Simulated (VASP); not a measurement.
Crystal: BP.

```
B P
1.0
     0.00000    2.26900    2.26900
     2.26900    0.00000    2.26900
     2.26900    2.26900    0.00000
B P
1 1
Direct
  0.00000 0.00000 0.00000
  0.75000 0.75000 0.75000
```

```yaml
Program: VASP 6.6.1
Task: relaxation of cell and atoms
Functional: LDA
Potentials_or_basis: VASP PAW LDA potentials, release 64 (B, P)
Cutoff: 500 eV
k_mesh: 16 × 16 × 16
Occupations: fermi-dirac, width 0.1 eV
Spin: no spin polarisation
```

At the start: pressure -5.3 GPa; volume 11.68 Å³/atom.

Question: Where does the relaxation end?

Answer: Over 3 steps the energy falls by 6.3 meV/atom and the volume is 11.31 Å³/atom (-3.2 %); space group F-43m (No. 216, to 0.1 Å) before and after.

Step by step:
```tsv
step	energy change (eV)	largest force (eV/Å)	pressure (GPa)	volume (Å³)
1	0.0000	0.0000	-5.32	23.36
2	-0.0051	0.0000	4.48	22.08
3	-0.0126	0.0000	-0.02	22.62
```

Final structure:
```
B P
1.0
     0.00000    2.24483    2.24483
     2.24483    0.00000    2.24483
     2.24483    2.24483    0.00000
B P
1 1
Direct
  0.00000 0.00000 0.00000
  0.75000 0.75000 0.75000
```

Run time: the LDA cell relaxation behind this (2 atoms in its input) took 27 s of wall time on one MPI rank of Intel Xeon 8481C. Command: `mpirun -np 1 vasp_std > vasp.out`. The host was shared with other jobs, which can slow a run.
